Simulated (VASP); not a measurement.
## BiRh: single point with r2SCAN

Crystal: BiRh.

```
Bi Rh
1.0
     4.21314    0.00000    0.00000
    -2.10657    3.64869    0.00000
     0.00000    0.00000    5.80612
Bi Rh
2 2
Direct
  0.33333 0.66667 0.25000
  0.66667 0.33333 0.75000
  0.00000 0.00000 0.00000
  0.00000 0.00000 0.50000
```

```
Program                : VASP 6.6.1
Task                   : single point
Functional             : r2SCAN
Potentials or basis    : VASP PAW PBE potentials, release 64 (Bi_d, Rh_sv_GW)
Cutoff                 : 680 eV
k mesh                 : 9 × 9 × 6
Occupations            : fermi-dirac, width 0.1 eV
Spin                   : no spin polarisation
Dipole correction      : no
Further INCAR settings : ALGO = Normal; EDIFF = 1e-06; NBANDS = 40
```

```json
{
  "Pressure": "-6.2 GPa",
  "Band gap on the k mesh": "zero (bands 32 and 33 overlap by 2.52 eV)"
}
```

Stress tensor (GPa, compression positive):
```
-6.07  0.00  0.00
 0.00 -6.07  0.00
 0.00  0.00 -6.43
```

Levels at points of the mesh, in eV from the Fermi level:
```tsv
k point	band 30	band 31	band 32	band 33	band 34	band 35
(0.00, 0.00, 0.00)	-0.93	1.22	1.22	1.27	3.17	3.72
(0.00, 0.00, 0.50)	-1.92	-0.28	-0.28	3.23	3.23	3.23
```

It took 6.6 min on 1 thread of Intel(R) Xeon(R) 6975P-C (Granite Rapids) (shared host), peak memory 0.44 GiB.

Caveat: the cell stands under tension; the PAW data sets were made with another functional, which shifts forces and pressure a little; spin-orbit coupling is left out, which moves the levels of the heavy elements.
